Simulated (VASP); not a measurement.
Te2Mo: single point with PBEsol+D3(BJ)

System: Te2Mo, a slab with vacuum.

```xyz
3
Lattice="3.3922 0.0000 0.0000 -1.6961 2.9377 0.0000 0.0000 0.0000 25.1600" Properties=species:S:1:pos:R:3 pbc="T T T"
Te    1.6961    0.9792    7.6068
Te    1.6961    0.9792   11.2835
Mo    0.0000    1.9585    9.4421
```

| Quantity | Value |
| --- | --- |
| Program | VASP 6.6.1 |
| Task | single point |
| Functional | PBEsol |
| Dispersion | D3(BJ) |
| Potentials or basis | VASP PAW PBE potentials, release 64 (Te, Mo_sv) |
| Cutoff | 400 eV |
| k mesh | 12 × 12 × 1 |
| Occupations | gaussian, width 0.04 eV |
| Spin | no spin polarisation |

```yaml
Largest_force: 0.072 eV/Å
Band_gap_on_the_k_mesh: 1.13 eV (least direct gap 1.47 eV)
Dispersion_energy_per_atom: -0.370 eV
```

Forces in eV/Å, atoms in the order of the input:
```
Te   0.000  0.000 -0.046
Te   0.000  0.000 -0.025
Mo   0.000  0.000  0.072
```

Levels at points of the mesh, in eV from the valence-band top:
```csv
k point,band 11,band 12,band 13,band 14,band 15,band 16
"(0.00, 0.00, 0.00)",-0.95,-0.72,-0.72,3.57,3.57,3.85
"(0.50, 0.00, 0.00)",-2.00,-0.93,0.00,1.73,1.85,3.34
```

Run time: 84 s on 1 thread of Intel Xeon 8481C (shared host), peak memory 0.33 GiB.

Caveat: the PAW data sets were made with another functional, which shifts forces and pressure a little; spin-orbit coupling is left out, which moves the levels of the heavy elements.
